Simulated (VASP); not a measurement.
# RuBrF in VASP: a series of runs

The runs below take RuBrF through single point, with PBEsol, PBE, LDA, r2SCAN.

All numbers are computed with VASP 6.6.1; they aren't measurements. Logs are shortened: lines on timing, memory, paths and dates and some standing lists are left out, and cuts for length are marked.

**1. The cell of the first run**

The cell holds a slab with vacuum, 3 atoms: a = 3.521 Å, b = 3.521 Å, c = 29.309 Å, α = 90.00°, β = 90.00°, γ = 120.00°.

**2. Single point, PBEsol**

INCAR reads:

```
  ALGO = Normal
  DIPOL = 0.5 0.5 0.307
  EDIFF = 1E-7
  ENCUT = 520
  GGA = PS
  IDIPOL = 3
  ISIF = 2
  ISMEAR = -1
  LASPH = T
  LCHARG = F
  LDIPOL = T
  LREAL = F
  LWAVE = F
  NBANDS = 21
  NELM = 60
  PREC = Accurate
  SIGMA = 0.02
```

KPOINTS reads:

```
k-points
0
Gamma
  12 12 1
```

POSCAR reads:

```
RuBrF
1.0
    3.5206322550      0.0000000000      0.0000000000
   -1.7603161275      3.0489569702      0.0000000000
    0.0000000000      0.0000000000     29.3088474904
Ru F Br
1 1 1
Direct
    0.0000000000      0.0000000000      0.3092350543
    0.3333333333      0.6666666667      0.3435987747
    0.6666666667      0.3333333333      0.2683897029
```

Potentials or basis: VASP PAW PBE potentials, release 64 (Ru_pv, F, Br).

Launch:

```
$ cat potpaw_PBE.64/Ru_pv/POTCAR potpaw_PBE.64/F/POTCAR potpaw_PBE.64/Br/POTCAR > POTCAR
$ mpirun -np 1 vasp_std > vasp.out
```

OUTCAR:

```text
EDIFF = 1E-7
   ENCUT = 520
   GGA = PS
   ISIF = 2
   ISMEAR = -1
   LASPH = T
   LREAL = F
   NELM = 60
   PREC = Accurate

 ion  position               nearest neighbor table
   1  0.000  0.000  0.309-   2 2.27   2 2.27   2 2.27   3 2.36   3 2.36   3 2.36
   2  0.333  0.667  0.344-   1 2.27   1 2.27   1 2.27
   3  0.667  0.333  0.268-   1 2.36   1 2.36   1 2.36

  LATTYP: Found a hexagonal cell.
 ALAT       =     3.5206322550
 C/A-ratio  =     8.3248818302

  Lattice vectors:

 A1 = (   3.5206322550,   0.0000000000,   0.0000000000)
 A2 = (  -1.7603161275,   3.0489569702,   0.0000000000)
 A3 = (   0.0000000000,   0.0000000000,  29.3088474904)

Analysis of symmetry for initial positions (statically):
=====================================================================
 Subroutine PRICEL returns:
 Original cell was already a primitive cell.

 Routine SETGRP: Setting up the symmetry group for a
 hexagonal supercell.

 Subroutine GETGRP returns: Found  6 space group operations
 (whereof  6 operations were pure point group operations)
 out of a pool of 24 trial point group operations.

The static configuration has the point symmetry C_3v.

Analysis of symmetry for dynamics (positions and initial velocities):
=====================================================================
 Subroutine PRICEL returns:
 Original cell was already a primitive cell.

 Routine SETGRP: Setting up the symmetry group for a
 hexagonal supercell.

 Subroutine GETGRP returns: Found  6 space group operations
 (whereof  6 operations were pure point group operations)
 out of a pool of 24 trial point group operations.

The dynamic configuration has the point symmetry C_3v.

 Subroutine INISYM returns: Found  6 space group operations
 (whereof  6 operations are pure point group operations),
 and found     1 'primitive' translations

----------------------------------------------------------------------------------------

                                     Primitive cell

  volume of cell :     314.6087

  direct lattice vectors                    reciprocal lattice vectors
     3.520632255  0.000000000  0.000000000     0.284039890  0.163990507  0.000000000
    -1.760316128  3.048956970  0.000000000     0.000000000  0.327981014  0.000000000
     0.000000000  0.000000000 29.308847490     0.000000000  0.000000000  0.034119390

  length of vectors
     3.520632255  3.520632255 29.308847490     0.327981014  0.327981014  0.034119390

  position of ions in fractional coordinates (direct lattice)
     0.000000000  0.000000000  0.309235054
     0.333333333  0.666666667  0.343598775
     0.666666667  0.333333333  0.268389703

  ion indices of the primitive-cell ions
   primitive index   ion index
                 1           1
                 2           2
                 3           3

----------------------------------------------------------------------------------------

 KPOINTS: k-points

Automatic generation of k-mesh.
 Grid dimensions read from file:
 generate k-points for:   12   12    1

 Generating k-lattice:

  Cartesian coordinates                     Fractional coordinates (reciprocal lattice)
     0.023669991  0.013665876  0.000000000     0.083333333  0.000000000  0.000000000
     0.000000000  0.027331751  0.000000000     0.000000000  0.083333333  0.000000000
     0.000000000  0.000000000  0.034119390     0.000000000  0.000000000  1.000000000

  Length of vectors
     0.027331751  0.027331751  0.034119390

  Shift w.r.t. Gamma in fractional coordinates (k-lattice)
     0.000000000  0.000000000  0.000000000

 Subroutine IBZKPT returns following result:
 ===========================================

 Found     19 irreducible k-points:

 Following reciprocal coordinates:
            Coordinates               Weight
  0.000000  0.000000  0.000000      1.000000
  0.083333 -0.000000  0.000000      6.000000
  0.166667  0.000000  0.000000      6.000000
  0.250000  0.000000  0.000000      6.000000
  0.333333 -0.000000  0.000000      6.000000
  0.416667 -0.000000  0.000000      6.000000
[... 11 lines left out ...]
  0.333333  0.250000  0.000000     12.000000
  0.333333  0.333333  0.000000      2.000000
   k-points           NKPTS =     19   k-points in BZ     NKDIM =     19   number of bands    NBANDS=     21
   number of dos      NEDOS =    301   number of ions     NIONS =      3
   total plane-waves  NPLWV = 175616
   dimension x,y,z NGX =    28 NGY =   28 NGZ =  224
   dimension x,y,z NGXF=    56 NGYF=   56 NGZF=  448
   ions per type =               1   1   1
   NGX,Y,Z   is equivalent  to a cutoff of  13.22, 13.22, 12.71 a.u.
   NGXF,Y,Z  is equivalent  to a cutoff of  26.44, 26.44, 25.41 a.u.
 SYSTEM =  unknown system
   PREC   = accura    normal or accurate (medium, high low for compatibility)
   ISTART =      0    job   : 0-new  1-cont  2-samecut
   ICHARG =      2    charge: 1-file 2-atom 10-const
   ISPIN  =      1    spin polarized calculation?
   LNONCOLLINEAR =      F non collinear calculations
   LSORBIT =      F    spin-orbit coupling
   LASPH  =      T    aspherical Exc in radial PAW
   ENCUT  =  520.0 eV  38.22 Ry    6.18 a.u.   6.55  6.55 54.50*2*pi/ulx,y,z
   NELM   =     60;   NELMIN=  2; NELMDL= -5     # of ELM steps
   EDIFF  = 0.1E-06   stopping-criterion for ELM
   LREAL  =      F    real-space projection
   EDIFFG = 0.1E-05   stopping-criterion for IOM
   NSW    =      0    number of steps for IOM
   IBRION =     -1    ionic relax: 0-MD 1-quasi-New 2-CG
   NFREE  =      0    steps in history (QN), initial steepest desc. (CG)
   ISIF   =      2    stress and relaxation
   ISYM   =      2    0-nonsym 1-usesym 2-fastsym
   POTIM  = 0.5000    time-step for ionic-motion
   TEBEG  =    0.0;   TEEND  =   0.0 temperature during run
   PSTRESS=    0.0 pullay stress
   NELECT =      28.0000    total number of electrons
   NUPDOWN=      -1.0000    fix difference up-down
   EMIN   =  10.00;   EMAX   =-10.00  energy-range for DOS
   EFERMI =   0.00;   METHOD = LEGACY
   ISMEAR =    -1;   SIGMA  =   0.02  broadening in eV -4-tet -1-fermi 0-gaus
   EFERMI_NEDOS =   21; number of points for ismear=-14 and -15
   IALGO  =     38    algorithm
   IMIX   =      4    mixing-type and parameters
     AMIX     =   0.40;   BMIX     =  1.00
     AMIX_MAG =   1.60;   BMIX_MAG =  1.00
  volume/ion in A,a.u.               =     104.87       707.69
  Fermi-wavevector in a.u.,A,eV,Ry     =   0.730921  1.381241  7.268857  0.534246
  Thomas-Fermi vector in A             =   1.823011
   LORBIT       =      0    0 simple, 1 ext, 2 COOP (PROOUT), +10 PAW based schemes
   GGA     = PS    functional components
   LHFCALC =     F    Hartree Fock is set to
   AEXX    =    0.0000 exact exchange contribution
   IVDW    =     0    specifies the selected vdW correction
   LEPSILON=     F    determine dielectric tensor
   LRPA    =     F    only Hartree local field effects (RPA)
 non-spin polarized calculation
  energy-cutoff  :      520.00
  volume of cell :      314.61
 maximum number of plane-waves:      8593
 NGX is ok and might be reduce to    28
   NGX = 13   NGY = 13   NGZ =109

 number of electron      28.0000000 magnetization

 dipolmoment           0.000000      0.000000      0.121409 electrons x Angstroem

 Free energy of the ion-electron system (eV)
  ---------------------------------------------------
  ext. energy  EPLUGINS =         0.00000000
  ---------------------------------------------------
  free energy    TOTEN  =       -15.22791885 eV

  energy without entropy =      -15.22791885  energy(sigma->0) =      -15.22791885

 E-fermi :  -2.9677     XC(G=0):  -2.0271

 val. band max:       -3.4397262976   @ k =   0.0000   0.0000   0.0000
 cond. band min:      -2.3084129970   @ k =   0.3333   0.3333   0.0000
 fundamental gap:      1.1313133006
 Fermi energy:        -2.9676841587

 k-point     1 :       0.0000    0.0000    0.0000
  band No.  band energies     occupation
      1     -45.5287      2.00000
      2     -45.5287      2.00000
      3     -45.3841      2.00000
      4     -26.5371      2.00000
      5     -20.7897      2.00000
      6      -9.9274      2.00000
[... 13 lines left out ...]
     20       1.6696      0.00000
     21       2.1074      0.00000

 k-point     2 :       0.0833   -0.0000    0.0000
  band No.  band energies     occupation
      1     -45.5333      2.00000
      2     -45.5297      2.00000
      3     -45.3832      2.00000
      4     -26.5299      2.00000
      5     -20.7597      2.00000
      6      -9.9371      2.00000
[... 13 lines left out ...]
     20       1.8675      0.00000
     21       2.3788      0.00000

 k-point     3 :       0.1667    0.0000    0.0000
  band No.  band energies     occupation
      1     -45.5458      2.00000
      2     -45.5325      2.00000
      3     -45.3809      2.00000
      4     -26.5111      2.00000
      5     -20.6744      2.00000
      6      -9.9447      2.00000
[... 13 lines left out ...]
     20       2.2328      0.00000
     21       2.9516      0.00000

 k-point     4 :       0.2500    0.0000    0.0000
  band No.  band energies     occupation
      1     -45.5628      2.00000
      2     -45.5362      2.00000
      3     -45.3777      2.00000
      4     -26.4869      2.00000
      5     -20.5490      2.00000
      6      -9.9762      2.00000
[... 13 lines left out ...]
     20       2.7056      0.00000
     21       3.4253      0.00000

 k-point     5 :       0.3333   -0.0000    0.0000
  band No.  band energies     occupation
      1     -45.5798      2.00000
      2     -45.5399      2.00000
      3     -45.3745      2.00000
      4     -26.4644      2.00000
      5     -20.4121      2.00000
      6     -10.2558      2.00000
[... 13 lines left out ...]
     20       3.0957      0.00000
     21       3.6159      0.00000

 k-point     6 :       0.4167   -0.0000    0.0000
  band No.  band energies     occupation
      1     -45.5921      2.00000
      2     -45.5426      2.00000
      3     -45.3721      2.00000
      4     -26.4490      2.00000
      5     -20.3038      2.00000
      6     -10.6025      2.00000
[... 13 lines left out ...]
     20       3.7799      0.00000
     21       4.3560      0.00000

 k-point     7 :       0.5000    0.0000    0.0000
  band No.  band energies     occupation
      1     -45.5966      2.00000
      2     -45.5436      2.00000
      3     -45.3713      2.00000
      4     -26.4436      2.00000
      5     -20.2622      2.00000
      6     -10.7398      2.00000
[... 13 lines left out ...]
     20       4.3801      0.00000
     21       4.8761      0.00000
[... 171 lines left out ...]
      1     -45.5877      2.00000
      2     -45.5525      2.00000
      3     -45.3713      2.00000
      4     -26.4438      2.00000
      5     -20.2642      2.00000
      6     -10.4232      2.00000
[... 13 lines left out ...]
     20       4.2721      0.00000
     21       4.6330      0.00000

 k-point    16 :       0.4167    0.1667    0.0000
  band No.  band energies     occupation
      1     -45.5907      2.00000
      2     -45.5543      2.00000
      3     -45.3706      2.00000
      4     -26.4392      2.00000
      5     -20.2278      2.00000
      6     -10.5254      2.00000
[... 13 lines left out ...]
     20       4.7975      0.00000
     21       5.0672      0.00000

 k-point    17 :       0.2500    0.2500    0.0000
  band No.  band energies     occupation
      1     -45.5835      2.00000
      2     -45.5567      2.00000
      3     -45.3713      2.00000
      4     -26.4438      2.00000
      5     -20.2649      2.00000
      6     -10.2636      2.00000
[... 13 lines left out ...]
     20       4.5002      0.00000
     21       4.7460      0.00000

 k-point    18 :       0.3333    0.2500    0.0000
  band No.  band energies     occupation
      1     -45.5841      2.00000
      2     -45.5637      2.00000
      3     -45.3702      2.00000
      4     -26.4367      2.00000
      5     -20.2076      2.00000
      6     -10.3052      2.00000
[... 13 lines left out ...]
     20       4.9293      0.00000
     21       5.2241      0.00000

 k-point    19 :       0.3333    0.3333    0.0000
  band No.  band energies     occupation
      1     -45.5778      2.00000
      2     -45.5727      2.00000
      3     -45.3697      2.00000
      4     -26.4340      2.00000
      5     -20.1865      2.00000
      6     -10.1736      2.00000
[... 13 lines left out ...]
     20       5.1232      0.00000
     21       5.9771      0.00000

------------------------ aborting loop because EDIFF is reached ----------------------------------------

 vacuum level on the upper side and lower side of the slab       (xc-potential included)         0.998        -1.012

  FORCE on cell =-STRESS in cart. coord.  units (eV):
  Direction    XX          YY          ZZ          XY          YZ          ZX
  --------------------------------------------------------------------------------------
  -------------------------------------------------------------------------------------
  Total        0.0039497      0.0039497     -0.0157091      0.0000000      0.0000000      0.0000000
  in kB        0.0201144      0.0201144     -0.0800003      0.0000000      0.0000000      0.0000000
  external PRESSURE =      -0.0132572 kB  Pullay stress =       0.0000000 kB

 VOLUME and BASIS-vectors are now :
 -----------------------------------------------------------------------------
  energy-cutoff  :      520.00
  volume of cell :      314.61
      direct lattice vectors                 reciprocal lattice vectors
     3.520632255  0.000000000  0.000000000     0.284039890  0.163990507  0.000000000
    -1.760316128  3.048956970  0.000000000     0.000000000  0.327981014  0.000000000
     0.000000000  0.000000000 29.308847490     0.000000000  0.000000000  0.034119390

 POSITION                                       TOTAL-FORCE (eV/Angst)
 -----------------------------------------------------------------------------------
      0.00000      0.00000      9.06332         0.000000     -0.000000      0.035255
     -0.00000      2.03264     10.07048        -0.000000      0.000000      0.000152
      1.76032      1.01632      7.86619        -0.000000     -0.000000     -0.035407
 -----------------------------------------------------------------------------------
    total drift:                               -0.000000     -0.000000     -0.000856

  FREE ENERGIE OF THE ION-ELECTRON SYSTEM (eV)
  ---------------------------------------------------
  free  energy   TOTEN  =       -15.2279188523 eV

  energy  without entropy=      -15.2279188523  energy(sigma->0) =      -15.22791885

 vacuum level on the upper side and lower side of the slab         2.660         0.606
```

It took 5 min on 1 thread of Intel Xeon 8259CL, shared host; peak memory 0.51 GiB.

What came out:

| Quantity | Value |
| --- | --- |
| Free energy | -15.2279 eV |
| Largest force | 0.035 eV/Å |
| Band gap on the k mesh | 1.13 eV (least direct gap 1.47 eV) |

Forces in eV/Å, atoms in the order of the input:
```
Ru   0.000  0.000  0.035
F    0.000  0.000  0.000
Br   0.000  0.000 -0.035
```

Caveat: the PAW data sets were made with another functional, which shifts forces and pressure a little.

**3. Single point, PBE**

This run uses another cell than the first one.

INCAR reads:

```
SYSTEM = RuBrF
PREC = Accurate
ENCUT = 520
EDIFF = 1E-6
ISMEAR = -1
SIGMA = 0.02
LREAL = .False.
LASPH = .True.
NELM = 60
ALGO = Normal
ISIF = 2
LWAVE = .False.
LCHARG = .True.
LDIPOL = .True.
IDIPOL = 3
DIPOL = 0.5 0.5 0.307
GGA = PE
LELF = .True.
LVHAR = .True.
LVACPOTAV = .True.
NBANDS = 21
```

KPOINTS reads:

```
regular mesh
0
Gamma
  12 12 1
  0 0 0
```

POSCAR reads:

```
RuBrF
1.0
    3.5455365902      0.0000000000      0.0000000000
   -1.7727682951      3.0705247572      0.0000000000
    0.0000000000      0.0000000000     29.3088474904
Ru F Br
1 1 1
Direct
    0.0000000000      0.0000000000      0.3100824684
    0.3333333333      0.6666666667      0.3436555290
    0.6666666667      0.3333333333      0.2674855345
```

Potentials or basis: VASP PAW PBE potentials, release 64 (Ru_pv, F, Br).

Launch:

```
$ cat potpaw_PBE.64/Ru_pv/POTCAR potpaw_PBE.64/F/POTCAR potpaw_PBE.64/Br/POTCAR > POTCAR
$ mpirun -np 1 vasp_std > vasp.out
```

Run time: 4 min. Hardware: 1 thread of Intel Xeon 8259CL, shared host; peak memory 0.51 GiB.

Results (log left out):

```
Free energy            : -14.0517 eV
Largest force          : 0.468 eV/Å
Band gap on the k mesh : 1.13 eV (least direct gap 1.35 eV)
```

Forces in eV/Å, atoms in the order of the input:
```
Ru   0.000  0.000 -0.468
F    0.000  0.000  0.284
Br   0.000  0.000  0.184
```

Levels at points of the mesh, in eV from the valence-band top:
| k point | band 10 | band 11 | band 12 | band 13 | band 14 | band 15 | band 16 | band 17 | band 18 | band 19 |
| --- | --- | --- | --- | --- | --- | --- | --- | --- | --- | --- |
| (0.00, 0.00, 0.00) | -3.62 | -3.62 | -0.98 | -0.98 | 0.00 | 2.14 | 2.14 | 3.07 | 4.13 | 4.48 |
| (0.50, 0.00, 0.00) | -4.63 | -4.10 | -0.89 | -0.24 | -0.15 | 1.44 | 1.97 | 5.42 | 5.94 | 7.69 |

[end of part 1 of 2]
